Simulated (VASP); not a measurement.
# In (I4/mmm) in VASP: single point with PBE

Aim: the single point of In with PBE.

All numbers are computed with VASP 6.6.1; they aren't measurements. Logs are shortened: lines on timing, memory, paths and dates and some standing lists are left out, and cuts for length are marked.

**1. The cell of the first run**

It takes space group I4/mmm (No. 139, tetragonal). The conventional cell has a = 3.251 Å, b = 3.251 Å, c = 4.947 Å, α = 90.00°, β = 90.00°, γ = 90.00°. Within 4.3 Å of In (site symmetry 4/mmm) lie 12 In at 3.25 to 3.38 Å.

**2. Single point, PBE**

Input file INCAR:

```
ALGO = Normal
EDIFF = 1E-6
ENCUT = 500
GGA = PE
GGA_COMPAT = F
ISIF = 2
ISMEAR = 0
LASPH = T
LCHARG = F
LREAL = F
LWAVE = F
NBANDS = 12
NELM = 120
PREC = Accurate
SIGMA = 0.1
```

Input file KPOINTS:

```
k-points
0
Gamma
  10 10 10
```

Input file POSCAR:

```
In
1.0
   -1.6254700000      1.6254700000      2.4737000000
    1.6254700000     -1.6254700000      2.4737000000
    1.6254700000      1.6254700000     -2.4737000000
In
1
Direct
    0.0000000000      0.0000000000      0.0000000000
```

Potentials or basis: VASP PAW PBE potentials, release 64 (In_d).

Command:

```
cat potpaw_PBE.64/In_d/POTCAR > POTCAR
mpirun -np 1 vasp_std > vasp.out
```

OUTCAR:

```text
EDIFF = 1E-6
   ENCUT = 500
   GGA = PE
   ISIF = 2
   ISMEAR = 0
   LASPH = T
   LREAL = F
   NELM = 120
   PREC = Accurate

 ion  position               nearest neighbor table
   1  0.000  0.000  0.000-

  LATTYP: Found a body centered tetragonal cell.
 ALAT       =     3.2509400000
 C/A-ratio  =     1.5218367611

  Lattice vectors:

 A1 = (  -1.6254700000,   1.6254700000,   2.4737000000)
 A2 = (   1.6254700000,  -1.6254700000,   2.4737000000)
 A3 = (   1.6254700000,   1.6254700000,  -2.4737000000)

Analysis of symmetry for initial positions (statically):
=====================================================================
 Subroutine PRICEL returns:
 Original cell was already a primitive cell.

 Routine SETGRP: Setting up the symmetry group for a
 body centered tetragonal supercell.

 Subroutine GETGRP returns: Found 16 space group operations
 (whereof 16 operations were pure point group operations)
 out of a pool of 16 trial point group operations.

The static configuration has the point symmetry D_4h.

Analysis of symmetry for dynamics (positions and initial velocities):
=====================================================================
 Subroutine PRICEL returns:
 Original cell was already a primitive cell.

 Routine SETGRP: Setting up the symmetry group for a
 body centered tetragonal supercell.

 Subroutine GETGRP returns: Found 16 space group operations
 (whereof 16 operations were pure point group operations)
 out of a pool of 16 trial point group operations.

The dynamic configuration has the point symmetry D_4h.

 Subroutine INISYM returns: Found 16 space group operations
 (whereof 16 operations are pure point group operations),
 and found     1 'primitive' translations

----------------------------------------------------------------------------------------

                                     Primitive cell

  volume of cell :      26.1436

  direct lattice vectors                    reciprocal lattice vectors
    -1.625470000  1.625470000  2.473700000     0.000000000  0.307603339  0.202126369
     1.625470000 -1.625470000  2.473700000     0.307603339  0.000000000  0.202126369
     1.625470000  1.625470000 -2.473700000     0.307603339  0.307603339  0.000000000

  length of vectors
     3.376906444  3.376906444  3.376906444     0.368069129  0.368069129  0.435016814

  position of ions in fractional coordinates (direct lattice)
     0.000000000  0.000000000  0.000000000

  ion indices of the primitive-cell ions
   primitive index   ion index
                 1           1

----------------------------------------------------------------------------------------

 KPOINTS: k-points

Automatic generation of k-mesh.
 Grid dimensions read from file:
 generate k-points for:   10   10   10

 Generating k-lattice:

  Cartesian coordinates                     Fractional coordinates (reciprocal lattice)
     0.000000000  0.030760334  0.020212637     0.100000000  0.000000000  0.000000000
     0.030760334  0.000000000  0.020212637     0.000000000  0.100000000  0.000000000
     0.030760334  0.030760334  0.000000000     0.000000000  0.000000000  0.100000000

  Length of vectors
     0.036806913  0.036806913  0.043501681

  Shift w.r.t. Gamma in fractional coordinates (k-lattice)
     0.000000000  0.000000000  0.000000000

 Subroutine IBZKPT returns following result:
 ===========================================

 Found    102 irreducible k-points:

 Following reciprocal coordinates:
            Coordinates               Weight
  0.000000  0.000000  0.000000      1.000000
  0.100000  0.000000 -0.000000      8.000000
  0.200000  0.000000 -0.000000      8.000000
  0.300000  0.000000  0.000000      8.000000
  0.400000  0.000000  0.000000      8.000000
  0.500000  0.000000 -0.000000      4.000000
[... 16 lines left out ...]
  0.300000  0.300000 -0.000000      8.000000
  0.400000  0.300000  0.000000     16.000000
 [... further k-points ...]
   k-points           NKPTS =    102   k-points in BZ     NKDIM =    102   number of bands    NBANDS=     12
   number of dos      NEDOS =    301   number of ions     NIONS =      1
   total plane-waves  NPLWV =  21952
   dimension x,y,z NGX =    28 NGY =   28 NGZ =   28
   dimension x,y,z NGXF=    56 NGYF=   56 NGZF=   56
   ions per type =               1
   NGX,Y,Z   is equivalent  to a cutoff of  13.78, 13.78, 13.78 a.u.
   NGXF,Y,Z  is equivalent  to a cutoff of  27.57, 27.57, 27.57 a.u.
 SYSTEM =  unknown system
   PREC   = accura    normal or accurate (medium, high low for compatibility)
   ISTART =      0    job   : 0-new  1-cont  2-samecut
   ICHARG =      2    charge: 1-file 2-atom 10-const
   ISPIN  =      1    spin polarized calculation?
   LNONCOLLINEAR =      F non collinear calculations
   LSORBIT =      F    spin-orbit coupling
   LASPH  =      T    aspherical Exc in radial PAW
   ENCUT  =  500.0 eV  36.75 Ry    6.06 a.u.   6.16  6.16  6.16*2*pi/ulx,y,z
   NELM   =    120;   NELMIN=  2; NELMDL= -5     # of ELM steps
   EDIFF  = 0.1E-05   stopping-criterion for ELM
   LREAL  =      F    real-space projection
   EDIFFG = 0.1E-04   stopping-criterion for IOM
   NSW    =      0    number of steps for IOM
   IBRION =     -1    ionic relax: 0-MD 1-quasi-New 2-CG
   NFREE  =      0    steps in history (QN), initial steepest desc. (CG)
   ISIF   =      2    stress and relaxation
   ISYM   =      2    0-nonsym 1-usesym 2-fastsym
   POTIM  = 0.5000    time-step for ionic-motion
   TEBEG  =    0.0;   TEEND  =   0.0 temperature during run
   PSTRESS=    0.0 pullay stress
   NELECT =      13.0000    total number of electrons
   NUPDOWN=      -1.0000    fix difference up-down
   EMIN   =  10.00;   EMAX   =-10.00  energy-range for DOS
   EFERMI =   0.00;   METHOD = LEGACY
   ISMEAR =     0;   SIGMA  =   0.10  broadening in eV -4-tet -1-fermi 0-gaus
   EFERMI_NEDOS =   21; number of points for ismear=-14 and -15
   IALGO  =     38    algorithm
   IMIX   =      4    mixing-type and parameters
     AMIX     =   0.40;   BMIX     =  1.00
     AMIX_MAG =   1.60;   BMIX_MAG =  1.00
  volume/ion in A,a.u.               =      26.14       176.43
  Fermi-wavevector in a.u.,A,eV,Ry     =   1.296983  2.450943 22.887245  1.682165
  Thomas-Fermi vector in A             =   2.428405
   LORBIT       =      0    0 simple, 1 ext, 2 COOP (PROOUT), +10 PAW based schemes
   GGA     = PE    functional components
   LHFCALC =     F    Hartree Fock is set to
   AEXX    =    0.0000 exact exchange contribution
   IVDW    =     0    specifies the selected vdW correction
   LEPSILON=     F    determine dielectric tensor
   LRPA    =     F    only Hartree local field effects (RPA)
 non-spin polarized calculation
 Gauss-broadening in eV      SIGMA  =   0.10
  energy-cutoff  :      500.00
  volume of cell :       26.14
 maximum number of plane-waves:       680
 NGX is ok and might be reduce to    28

 number of electron      13.0000006 magnetization

 Free energy of the ion-electron system (eV)
  ---------------------------------------------------
  ext. energy  EPLUGINS =         0.00000000
  ---------------------------------------------------
  free energy    TOTEN  =        -2.55769395 eV

  energy without entropy =       -2.55569076  energy(sigma->0) =       -2.55669235

 E-fermi :   7.5099     XC(G=0): -10.2560

 val. band max:        7.5002025750   @ k =  -0.2000   0.3000   0.2000
 cond. band min:       7.5637568567   @ k =   0.5000   0.3000  -0.0000
 fundamental gap:      0.0635542818
 Fermi energy:         7.5099229416

 k-point     1 :       0.0000    0.0000    0.0000
  band No.  band energies     occupation
      1      -7.1725      2.00000
      2      -7.0725      2.00000
      3      -7.0725      2.00000
      4      -6.9932      2.00000
      5      -6.8823      2.00000
      6      -2.0180      2.00000
      7      18.0809      0.00000
      8      18.0809      0.00000
      9      18.2483      0.00000
     10      19.1092      0.00000
     11      21.4926      0.00000
     12      21.6194      0.00000

 k-point     2 :       0.1000    0.0000   -0.0000
  band No.  band energies     occupation
      1      -7.1578      2.00000
      2      -7.0739      2.00000
      3      -7.0574      2.00000
      4      -6.9889      2.00000
      5      -6.8882      2.00000
      6      -1.7982      2.00000
      7      15.7810      0.00000
      8      17.6769      0.00000
      9      17.8246      0.00000
     10      18.9118      0.00000
     11      21.7732      0.00000
     12      22.1949      0.00000

 k-point     3 :       0.2000    0.0000   -0.0000
  band No.  band energies     occupation
      1      -7.1395      2.00000
      2      -7.0873      2.00000
      3      -7.0293      2.00000
      4      -6.9506      2.00000
      5      -6.8913      2.00000
      6      -1.1302      2.00000
      7      12.3420      0.00000
      8      16.7284      0.00000
      9      17.3585      0.00000
     10      18.8487      0.00000
     11      20.5584      0.00000
     12      23.0449      0.00000

 k-point     4 :       0.3000    0.0000    0.0000
  band No.  band energies     occupation
      1      -7.1454      2.00000
      2      -7.1141      2.00000
      3      -7.0277      2.00000
      4      -6.8691      2.00000
      5      -6.8610      2.00000
      6      -0.0011      2.00000
      7       9.1078      0.00000
      8      15.8661      0.00000
      9      16.9798      0.00000
     10      18.7732      0.00000
     11      19.6459      0.00000
     12      21.9945      0.00000

 k-point     5 :       0.4000    0.0000    0.0000
  band No.  band energies     occupation
      1      -7.1650      2.00000
      2      -7.1346      2.00000
      3      -7.0448      2.00000
      4      -6.8171      2.00000
      5      -6.7921      2.00000
      6       1.5814      2.00000
      7       6.2344      2.00000
      8      15.2787      0.00000
      9      16.7616      0.00000
     10      18.6847      0.00000
     11      19.1244      0.00000
     12      21.0836      0.00000
[... 228 lines left out ...]
      1      -7.1795      2.00000
      2      -7.0504      2.00000
      3      -6.9697      2.00000
      4      -6.9420      2.00000
      5      -6.8548      2.00000
      6       0.0718      2.00000
      7      11.6328      0.00000
      8      13.6640      0.00000
      9      14.7213      0.00000
     10      16.6239      0.00000
     11      17.8650      0.00000
     12      23.7591      0.00000

 k-point    22 :      -0.2000    0.2000    0.0000
  band No.  band energies     occupation
      1      -7.1553      2.00000
      2      -7.0154      2.00000
      3      -7.0089      2.00000
      4      -6.9781      2.00000
      5      -6.9026      2.00000
      6      -0.7808      2.00000
      7      14.3310      0.00000
      8      14.5916      0.00000
      9      15.2680      0.00000
     10      16.6362      0.00000
     11      18.3534      0.00000
     12      24.2567      0.00000

 k-point    23 :       0.3000    0.3000   -0.0000
  band No.  band energies     occupation
      1      -7.1510      2.00000
      2      -6.9909      2.00000
      3      -6.9619      2.00000
      4      -6.9287      2.00000
      5      -6.8609      2.00000
      6       3.1810      2.00000
      7       8.2371      0.00000
      8       8.3351      0.00000
      9      13.6014      0.00000
     10      16.4689      0.00000
     11      23.3399      0.00000
     12      24.3154      0.00000

 k-point    24 :       0.4000    0.3000    0.0000
  band No.  band energies     occupation
      1      -7.1943      2.00000
      2      -7.0561      2.00000
      3      -6.9153      2.00000
      4      -6.9084      2.00000
      5      -6.7903      2.00000
      6       4.7554      2.00000
      7       6.1405      2.00000
      8       8.9349      0.00000
      9      12.7143      0.00000
     10      15.7229      0.00000
     11      22.3559      0.00000
     12      23.9396      0.00000

 [... further k-points ...]

------------------------ aborting loop because EDIFF is reached ----------------------------------------

  FORCE on cell =-STRESS in cart. coord.  units (eV):
  Direction    XX          YY          ZZ          XY          YZ          ZX
  --------------------------------------------------------------------------------------
  -------------------------------------------------------------------------------------
  Total        0.4843573      0.4843573     -0.0018030      0.0000000      0.0000000      0.0000000
  in kB       29.6832520     29.6832520     -0.1104946      0.0000000      0.0000000      0.0000000
  external PRESSURE =      19.7520031 kB  Pullay stress =       0.0000000 kB

 VOLUME and BASIS-vectors are now :
 -----------------------------------------------------------------------------
  energy-cutoff  :      500.00
  volume of cell :       26.14
      direct lattice vectors                 reciprocal lattice vectors
    -1.625470000  1.625470000  2.473700000     0.000000000  0.307603339  0.202126369
     1.625470000 -1.625470000  2.473700000     0.307603339  0.000000000  0.202126369
     1.625470000  1.625470000 -2.473700000     0.307603339  0.307603339  0.000000000

 POSITION                                       TOTAL-FORCE (eV/Angst)
 -----------------------------------------------------------------------------------
      0.00000      0.00000      0.00000        -0.000000     -0.000000     -0.000000
 -----------------------------------------------------------------------------------
    total drift:                               -0.000000     -0.000000      0.000000

  FREE ENERGIE OF THE ION-ELECTRON SYSTEM (eV)
  ---------------------------------------------------
  free  energy   TOTEN  =        -2.5576939456 eV

  energy  without entropy=       -2.5556907595  energy(sigma->0) =       -2.55669235
```

It took 23 s on 1 thread of Intel Xeon Platinum 8259CL at 2.50GHz (Skylake/Cascade Lake), shared host; peak memory 0.17 GiB.

What came out:

```
Free energy            : -2.5577 eV
Pressure               : 2.0 GPa
Band gap on the k mesh : zero (an odd number of electrons rules out a gap without spin polarisation)
```

Stress tensor (GPa, compression positive):
```
 2.97  0.00  0.00
 0.00  2.97  0.00
 0.00  0.00 -0.01
```

Caveat: spin-orbit coupling is left out, which moves the levels of the heavy elements.

The gap in the log of VASP goes by the Fermi energy; the results here count the filled bands.